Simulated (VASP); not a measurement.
# AlGa3O6 (R3) in VASP: relaxation of cell and atoms with PBEsol

Aim: the relaxation of cell and atoms of AlGa3O6 with PBEsol.

All numbers are computed with VASP 6.6.1; they aren't measurements. Logs are shortened: lines on timing, memory, paths and dates and some standing lists are left out, and cuts for length are marked.

### 1 The cell of the first run

The structure is trigonal, space group R3 (No. 146). The conventional cell has a = 4.946 Å, b = 4.946 Å, c = 13.335 Å, α = 90.00°, β = 90.00°, γ = 120.00°. Al (site symmetry 3) has 6 O at 1.88 to 1.97 Å within 2.5 Å. Ga (site symmetry 3) has 6 O at 1.92 to 2.09 Å within 2.5 Å. Ga (site symmetry 3) has 6 O at 1.93 to 2.07 Å within 2.6 Å. Within 2.6 Å of Ga (site symmetry 3) lie 6 O at 1.93 to 2.08 Å. O (site symmetry 1) has 3 Ga at 1.93 to 2.09 Å and 1 Al at 1.97 Å and 12 O at 2.55 to 3.04 Å within 3.1 Å. O (site symmetry 1) has 1 Al at 1.88 Å and 3 Ga at 1.92 to 2.08 Å within 2.5 Å.

### 2 Relaxation of cell and atoms, PBEsol

File INCAR:

```
SYSTEM = AlGa3O6
PREC = Accurate
ENCUT = 600
EDIFF = 1E-7
ISMEAR = 0
SIGMA = 0.02
LREAL = .False.
LASPH = .True.
NELM = 100
ALGO = Normal
ISIF = 3
LWAVE = .False.
LCHARG = .False.
GGA = PS
IBRION = 2
NSW = 100
EDIFFG = -0.005
```

File KPOINTS:

```
regular mesh
0
Gamma
  6 6 6
  0 0 0
```

File POSCAR:

```
AlGa3O6
1.0
    2.4728778497      1.4277166922      4.4448979646
   -2.4728778497      1.4277166922      4.4448979646
    0.0000000000     -2.8554333844      4.4448979646
Al Ga O
1 3 6
Direct
    0.3505769009      0.3505769009      0.3505769009
    0.1409985106      0.1409985106      0.1409985106
    0.6451681978      0.6451681978      0.6451681978
    0.8557436848      0.8557436848      0.8557436848
    0.5526420879      0.9564134985      0.2487502496
    0.2487502496      0.5526420879      0.9564134985
    0.9564134985      0.2487502496      0.5526420879
    0.4477162031      0.0660296827      0.7359609840
    0.7359609840      0.4477162031      0.0660296827
    0.0660296827      0.7359609840      0.4477162031
```

Potentials or basis: VASP PAW PBE potentials, release 64 (Al, Ga_d, O).

On the command line:

```sh
> cat potpaw_PBE.64/Al/POTCAR potpaw_PBE.64/Ga_d/POTCAR potpaw_PBE.64/O/POTCAR > POTCAR
> mpirun -np 1 vasp_std > vasp.out
```

OUTCAR:

```text
SYSTEM = AlGa3O6
   PREC = Accurate
   ENCUT = 600
   EDIFF = 1E-7
   ISMEAR = 0
   LREAL = .False.
   LASPH = .True.
   NELM = 100
   ISIF = 3
   GGA = PS
   IBRION = 2
   NSW = 100
   EDIFFG = -0.005

 ion  position               nearest neighbor table
   1  0.351  0.351  0.351-  10 1.88   8 1.88   9 1.88   5 1.97   6 1.97   7 1.97   2 2.79   3 2.90
                             3 2.90   3 2.90
   2  0.141  0.141  0.141-   9 1.92   8 1.92  10 1.92   5 2.09   6 2.09   7 2.09   1 2.79
   3  0.645  0.645  0.645-   7 1.93   5 1.93   6 1.93   8 2.07  10 2.07   9 2.07   4 2.81   1 2.90
                             1 2.90   1 2.90
   4  0.856  0.856  0.856-   6 1.93   5 1.93   7 1.93   8 2.08  10 2.08   9 2.08   3 2.81
   5  0.553  0.956  0.249-   4 1.93   3 1.93   1 1.97   2 2.09
   6  0.249  0.553  0.956-   4 1.93   3 1.93   1 1.97   2 2.09
   7  0.956  0.249  0.553-   4 1.93   3 1.93   1 1.97   2 2.09
   8  0.448  0.066  0.736-   1 1.88   2 1.92   3 2.07   4 2.08
   9  0.736  0.448  0.066-   1 1.88   2 1.92   3 2.07   4 2.08
  10  0.066  0.736  0.448-   1 1.88   2 1.92   3 2.07   4 2.08

  LATTYP: Found a trigonal (rhomboedric) cell.
 ALAT       =     5.2830500403
 COS(alpha) =     0.5618065556

  Lattice vectors:

 A1 = (   2.4728778497,   1.4277166922,   4.4448979646)
 A2 = (  -2.4728778497,   1.4277166922,   4.4448979646)
 A3 = (   0.0000000000,  -2.8554333844,   4.4448979646)

Analysis of symmetry for initial positions (statically):
=====================================================================
 Subroutine PRICEL returns:
 Original cell was already a primitive cell.

 Routine SETGRP: Setting up the symmetry group for a
 trigonal (rhombohedral) supercell.

 Subroutine GETGRP returns: Found  3 space group operations
 (whereof  3 operations were pure point group operations)
 out of a pool of 12 trial point group operations.

The static configuration has the point symmetry C_3 .

Analysis of symmetry for dynamics (positions and initial velocities):
=====================================================================
 Subroutine PRICEL returns:
 Original cell was already a primitive cell.

 Routine SETGRP: Setting up the symmetry group for a
 trigonal (rhombohedral) supercell.

 Subroutine GETGRP returns: Found  3 space group operations
 (whereof  3 operations were pure point group operations)
 out of a pool of 12 trial point group operations.

The dynamic configuration has the point symmetry C_3 .

 Subroutine INISYM returns: Found  3 space group operations
 (whereof  3 operations are pure point group operations),
 and found     1 'primitive' translations

----------------------------------------------------------------------------------------

                                     Primitive cell

  volume of cell :      94.1581

  direct lattice vectors                    reciprocal lattice vectors
     2.472877850  1.427716692  4.444897965     0.202193570  0.116736512  0.074992348
    -2.472877850  1.427716692  4.444897965    -0.202193570  0.116736512  0.074992348
     0.000000000 -2.855433384  4.444897965     0.000000000 -0.233473024  0.074992348

  length of vectors
     5.283050040  5.283050040  5.283050040     0.245221339  0.245221339  0.245221339

  position of ions in fractional coordinates (direct lattice)
     0.350576901  0.350576901  0.350576901
     0.140998511  0.140998511  0.140998511
     0.645168198  0.645168198  0.645168198
     0.855743685  0.855743685  0.855743685
     0.552642088  0.956413498  0.248750250
     0.248750250  0.552642088  0.956413498
     0.956413498  0.248750250  0.552642088
     0.447716203  0.066029683  0.735960984
     0.735960984  0.447716203  0.066029683
     0.066029683  0.735960984  0.447716203

  ion indices of the primitive-cell ions
   primitive index   ion index
                 1           1
                 2           2
                 3           3
                 4           4
                 5           5
                 6           6
                 7           7
                 8           8
                 9           9
                10          10

----------------------------------------------------------------------------------------

 KPOINTS: regular mesh

Automatic generation of k-mesh.
 Grid dimensions read from file:
 generate k-points for:    6    6    6

 Generating k-lattice:

  Cartesian coordinates                     Fractional coordinates (reciprocal lattice)
     0.033698928  0.019456085  0.012498725     0.166666667  0.000000000 -0.000000000
    -0.033698928  0.019456085  0.012498725     0.000000000  0.166666667 -0.000000000
     0.000000000 -0.038912171  0.012498725    -0.000000000 -0.000000000  0.166666667

  Length of vectors
     0.040870223  0.040870223  0.040870223

  Shift w.r.t. Gamma in fractional coordinates (k-lattice)
     0.000000000  0.000000000  0.000000000

 Subroutine IBZKPT returns following result:
 ===========================================

 Found     40 irreducible k-points:

 Following reciprocal coordinates:
            Coordinates               Weight
  0.000000  0.000000  0.000000      1.000000
  0.166667  0.000000  0.000000      6.000000
  0.333333 -0.000000  0.000000      6.000000
  0.500000 -0.000000  0.000000      3.000000
  0.166667  0.166667  0.000000      6.000000
  0.333333  0.166667  0.000000      6.000000
[... 16 lines left out ...]
  0.333333  0.333333  0.166667      6.000000
  0.500000  0.333333  0.166667      6.000000
 [... further k-points ...]
   k-points           NKPTS =     40   k-points in BZ     NKDIM =     40   number of bands    NBANDS=     46
   number of dos      NEDOS =    301   number of ions     NIONS =     10
   total plane-waves  NPLWV =  74088
   dimension x,y,z NGX =    42 NGY =   42 NGZ =   42
   dimension x,y,z NGXF=    84 NGYF=   84 NGZF=   84
   ions per type =               1   3   6
   NGX,Y,Z   is equivalent  to a cutoff of  13.22, 13.22, 13.22 a.u.
   NGXF,Y,Z  is equivalent  to a cutoff of  26.43, 26.43, 26.43 a.u.
 SYSTEM =  AlGa3O6
   PREC   = accura    normal or accurate (medium, high low for compatibility)
   ISTART =      0    job   : 0-new  1-cont  2-samecut
   ICHARG =      2    charge: 1-file 2-atom 10-const
   ISPIN  =      1    spin polarized calculation?
   LNONCOLLINEAR =      F non collinear calculations
   LSORBIT =      F    spin-orbit coupling
   LASPH  =      T    aspherical Exc in radial PAW
   ENCUT  =  600.0 eV  44.10 Ry    6.64 a.u.  10.55 10.55 10.55*2*pi/ulx,y,z
   NELM   =    100;   NELMIN=  2; NELMDL= -5     # of ELM steps
   EDIFF  = 0.1E-06   stopping-criterion for ELM
   LREAL  =      F    real-space projection
   EDIFFG = -.5E-02   stopping-criterion for IOM
   NSW    =    100    number of steps for IOM
   IBRION =      2    ionic relax: 0-MD 1-quasi-New 2-CG
   NFREE  =      1    steps in history (QN), initial steepest desc. (CG)
   ISIF   =      3    stress and relaxation
   ISYM   =      2    0-nonsym 1-usesym 2-fastsym
   POTIM  = 0.5000    time-step for ionic-motion
   TEBEG  =    0.0;   TEEND  =   0.0 temperature during run
   PSTRESS=    0.0 pullay stress
   NELECT =      78.0000    total number of electrons
   NUPDOWN=      -1.0000    fix difference up-down
   EMIN   =  10.00;   EMAX   =-10.00  energy-range for DOS
   EFERMI =   0.00;   METHOD = LEGACY
   ISMEAR =     0;   SIGMA  =   0.02  broadening in eV -4-tet -1-fermi 0-gaus
   EFERMI_NEDOS =   21; number of points for ismear=-14 and -15
   IALGO  =     38    algorithm
   IMIX   =      4    mixing-type and parameters
     AMIX     =   0.40;   BMIX     =  1.00
     AMIX_MAG =   1.60;   BMIX_MAG =  1.00
  volume/ion in A,a.u.               =       9.42        63.54
  Fermi-wavevector in a.u.,A,eV,Ry     =   1.537519  2.905489 32.163686  2.363964
  Thomas-Fermi vector in A             =   2.644016
   LORBIT       =      0    0 simple, 1 ext, 2 COOP (PROOUT), +10 PAW based schemes
   GGA     = PS    functional components
   LHFCALC =     F    Hartree Fock is set to
   AEXX    =    0.0000 exact exchange contribution
   IVDW    =     0    specifies the selected vdW correction
   LEPSILON=     F    determine dielectric tensor
   LRPA    =     F    only Hartree local field effects (RPA)
 conjugate gradient relaxation of ions
 non-spin polarized calculation
 Gauss-broadening in eV      SIGMA  =   0.02
  energy-cutoff  :      600.00
  volume of cell :       94.16
 maximum number of plane-waves:      3167
   NGX = 21   NGY = 21   NGZ = 21

--------------------------------------- Ionic step        1  -------------------------------------------

 number of electron      78.0000012 magnetization

 Free energy of the ion-electron system (eV)
  ---------------------------------------------------
  ext. energy  EPLUGINS =         0.00000000
  ---------------------------------------------------
  free energy    TOTEN  =       -67.48891027 eV

  energy without entropy =      -67.48891027  energy(sigma->0) =      -67.48891027

------------------------ aborting loop because EDIFF is reached ----------------------------------------

  FORCE on cell =-STRESS in cart. coord.  units (eV):
  Direction    XX          YY          ZZ          XY          YZ          ZX
  --------------------------------------------------------------------------------------
  -------------------------------------------------------------------------------------
  Total        0.0301532      0.0301532      0.0810955      0.0000000      0.0000000      0.0000000
  in kB        0.5130813      0.5130813      1.3799061      0.0000004      0.0000000      0.0000000
  external PRESSURE =       0.8020229 kB  Pullay stress =       0.0000000 kB
[... 337 lines left out ...]
  energy  without entropy=      -67.4893325637  energy(sigma->0) =      -67.48933256

--------------------------------------- Ionic step        9  -------------------------------------------

 number of electron      78.0000011 magnetization

 Free energy of the ion-electron system (eV)
  ---------------------------------------------------
  ext. energy  EPLUGINS =         0.00000000
  ---------------------------------------------------
  free energy    TOTEN  =       -67.48933525 eV

  energy without entropy =      -67.48933525  energy(sigma->0) =      -67.48933525

 E-fermi :   4.9169     XC(G=0): -12.3207

 val. band max:        4.7532711041   @ k =  -0.1667   0.1667   0.0000
 cond. band min:       8.0629333065   @ k =   0.0000   0.0000   0.0000
 fundamental gap:      3.3096622024
 Fermi energy:         4.9168957248

 k-point     1 :       0.0000    0.0000    0.0000
  band No.  band energies     occupation
      1     -14.2668      2.00000
      2     -12.1516      2.00000
      3     -12.1516      2.00000
      4     -12.1283      2.00000
      5     -11.9173      2.00000
      6     -11.9173      2.00000
[... 1165 lines left out ...]
     45      14.6320      0.00000
     46      15.2394      0.00000

 [... further k-points ...]
[... 5 lines left out ...]
  --------------------------------------------------------------------------------------
  -------------------------------------------------------------------------------------
  Total        0.0076694      0.0076694      0.0122002      0.0000000     -0.0000000      0.0000000
  in kB        0.1304673      0.1304673      0.2075442      0.0000000     -0.0000000      0.0000000
  external PRESSURE =       0.1561596 kB  Pullay stress =       0.0000000 kB
[... 25 lines left out ...]
  FREE ENERGIE OF THE ION-ELECTRON SYSTEM (eV)
  ---------------------------------------------------
  free  energy   TOTEN  =       -67.4893352470 eV

  energy  without entropy=      -67.4893352470  energy(sigma->0) =      -67.48933525

 reached required accuracy - stopping structural energy minimisation
```

It took 18 min on 1 thread of Intel Xeon Platinum 8488C (Sapphire Rapids), shared host; peak memory 0.38 GiB.

What came out:

```yaml
Free_energy: -67.4893 eV
Relaxed_volume: 9.42 Å³/atom
Relaxed_cell: a = 5.284 Å, b = 5.284 Å, c = 5.284 Å, α = 55.82°, β = 55.82°, γ = 55.82°
Space_group_after_relaxing_to_0.1_Å: R3 (No. 146)
Energy_gained_by_relaxing: 0.0 meV/atom
Ionic_steps: 9
Pressure_after_relaxing: 0.0 GPa
Band_gap_on_the_k_mesh: 3.31 eV (least direct gap 3.49 eV)
```

Forces on the atoms (eV/Å):
```
Al   0.000  0.000  0.002
Ga   0.000  0.000 -0.001
Ga   0.000  0.000 -0.002
Ga   0.000  0.000 -0.002
O   -0.001  0.000  0.000
O    0.001 -0.001  0.000
O    0.001  0.001  0.000
O   -0.001  0.000  0.001
O    0.001 -0.001  0.001
O    0.000  0.001  0.001
```

Step by step:
| step | energy change (eV) | largest force (eV/Å) | pressure (GPa) | volume (Å³) |
| --- | --- | --- | --- | --- |
| 1 | 0.0000 | 0.0493 | 0.08 | 94.16 |
| 2 | -0.0003 | 0.0230 | -0.10 | 94.22 |
| 3 | -0.0003 | 0.0217 | -0.11 | 94.23 |
| 4 | -0.0003 | 0.0208 | -0.14 | 94.24 |
| 5 | -0.0004 | 0.0125 | 0.11 | 94.15 |
| 6 | -0.0004 | 0.0122 | 0.05 | 94.17 |
| 7 | -0.0004 | 0.0067 | 0.00 | 94.19 |
| 8 | -0.0004 | 0.0069 | -0.01 | 94.19 |
| 9 | -0.0004 | 0.0021 | 0.02 | 94.18 |

Final structure:
```xyz
10
Lattice="2.4731 1.4278 4.4453 -2.4731 1.4278 4.4453 0.0000 -2.8557 4.4453" Properties=species:S:1:pos:R:3 pbc="T T T"
Al    0.0000    0.0000    4.6730
Ga    0.0000    0.0000    1.8765
Ga    0.0000    0.0000    8.5992
Ga    0.0000    0.0000   11.4103
O    -0.9991    1.4461    7.8167
O    -0.7528   -1.5882    7.8167
O     1.7519    0.1422    7.8167
O     0.9431   -1.3674    5.5567
O     0.7127    1.5004    5.5567
O    -1.6557   -0.1330    5.5567
```

Caveat: the PAW data sets were made with another functional, which shifts forces and pressure a little. A k mesh can miss the band edges.
